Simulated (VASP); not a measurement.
Ru: electric field gradients with PBEsol

The system is Ru.

```
Ru
1.0
     2.70580    0.00000    0.00000
    -1.35290    2.34329    0.00000
     0.00000    0.00000    4.28190
Ru
2
Direct
  0.33333 0.66667 0.25000
  0.66667 0.33333 0.75000
```

* Program: VASP 6.6.1
* Task: electric field gradients
* Functional: PBEsol
* Potentials or basis: VASP PAW PBE potentials, release 64 (Ru_pv)
* Cutoff: 400 eV
* k mesh: 6 × 6 × 4
* Occupations: fermi-dirac, width 0.05 eV
* Spin: no spin polarisation
* Dipole correction: no
* Further INCAR settings: ALGO = Normal; EDIFF = 1e-08; NBANDS = 21

```json
{
  "Pressure": "-6.3 GPa",
  "Band gap on the k mesh": "zero (bands 14 and 15 overlap by 2.83 eV)",
  "Largest electric field gradient by atom": "Ru -9.6 V/Å²"
}
```

Stress tensor (GPa, compression positive):
```
 -4.14   0.00   0.00
  0.00  -4.14   0.00
  0.00   0.00 -10.71
```

Levels at points of the mesh, in eV from the Fermi level:
| k point | band 10 | band 11 | band 12 | band 13 | band 14 | band 15 | band 16 | band 17 | band 18 | band 19 |
| --- | --- | --- | --- | --- | --- | --- | --- | --- | --- | --- |
| (0.00, 0.00, 0.00) | -2.84 | -2.68 | -2.16 | -2.16 | -1.63 | -1.63 | 0.96 | 0.96 | 0.99 | 9.93 |
| (0.50, 0.00, 0.00) | -3.26 | -2.32 | -2.07 | -1.78 | 1.20 | 1.62 | 1.70 | 3.81 | 5.85 | 10.04 |
| (0.00, 0.00, 0.50) | -3.01 | -3.01 | -3.01 | -2.98 | -2.98 | 0.32 | 0.32 | 0.32 | 0.32 | 10.05 |
| (0.50, 0.00, 0.50) | -4.79 | -1.30 | -1.30 | 0.19 | 0.19 | 1.46 | 1.46 | 3.12 | 3.12 | 10.01 |

Electric field gradients, principal values (V/Å²):
```
atom  least  middle  greatest (by size)
1 Ru  4.779   4.782              -9.561
2 Ru  4.779   4.782              -9.561
```

It took 12 s on 1 thread of Intel Xeon 8481C, with other jobs on the host, peak memory 0.12 GiB.

Caveat: the k points lie up to 0.45 Å⁻¹ apart, too coarse for converged energies and pressures of a metal; without QUAD_EFG the Cq values of the log hold for a quadrupole moment of 1 mb, not for the nuclei; the PAW data sets were made with another functional, which shifts forces and pressure a little.
